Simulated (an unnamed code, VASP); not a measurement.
**One calculation of WC, two programs**

INCAR

```
ALGO = Normal ; EDIFF = 1E-7
ENCUT = 520 ; GGA = PE
ISIF = 2 ; ISMEAR = 0
LASPH = True ; LCHARG = False
LREAL = False ; LWAVE = False
NBANDS = 16 ; NELM = 60
PREC = Accurate ; SIGMA = 0.15
```

File KPOINTS:

```
k-points
0
Gamma
  24 24 22
```

File POSCAR:

```
WC
1.0
    2.9509893675      0.0000000000      0.0000000000
   -1.4754946837      2.5303284738      0.0000000000
    0.0000000000      0.0000000000      2.8470758829
W C
1 1
Direct
    0.0000000000      0.0000000000      0.0000000000
    0.6666666667      0.3333333333      0.5000000000
```

Input for the unnamed code:

```yaml
crystal:
  lattice:
    - [2.9509893675, 0.0, 0.0]
    - [-1.4754946837, 2.5303284738, 0.0]
    - [0.0, 0.0, 2.8470758829]
  atoms:
    - { symbol: W, position: [0.0, 0.0, 0.0] }
    - { symbol: C, position: [0.6666666667, 0.3333333333, 0.5] }
basis:
  ecutwfc: 420
kpoints:
  mp_grid: { grid: [24, 24, 22] }
hamiltonian:
  xc: pbe
scf:
  occupations: { method: gaussian, width: 0.15 }
output:
  forces: true
  stress: true
  eigenvalues: true
```

Change from the starting cell: strain +0.0100 x Voigt [1, 0, 0, 0, 0, 0], atoms carried along.

Alike in both runs: task single point; functional PBE; k mesh 24 × 24 × 22; occupations gaussian, width 0.15 eV; no spin polarisation.

|  | VASP | unnamed code |
| --- | --- | --- |
| version | VASP 6.6.1 | unnamed code |
| potentials or method | VASP PAW PBE potentials, release 64 (W_sv, C) | scalar-relativistic, plane waves, PAW |
| plane-wave cutoff (eV) | 520 | 420 |
| valence electrons in the cell | 18 | 18 |

VASP gave:

```
gap on the k mesh at the Fermi level (eV)                     : none
pressure (GPa)                                                : -2.5
traceless stress, the component that is largest in VASP (GPa) : -3.34
rms of the force components (eV/Å)                            : 0.027
```

Which values does the unnamed code return?

gap on the k mesh at the Fermi level (eV): none; pressure (GPa): -3.5; traceless stress, the component that is largest in VASP (GPa): -3.23; rms of the force components (eV/Å): 0.027.

Atom by atom the forces differ by 0.001 eV/Å (rms over components). A gap of «none» marks a metal or a gap that the smearing closes.

Spin-orbit coupling is off throughout.

How long it took:

- unnamed code: 54 s of wall time on 1 thread of an Arm Neoverse V1, started by `dft run input.yaml --threads 1 --pin off --max-ram 2560MiB --backend cpu --events-out ev --progress --plain --runs-dir out`.

Each run was timed once on a host shared with other jobs, which can slow it. A run may also have computed things that aren't shown. The unnamed code was a development build. These times show the scale of the cost.
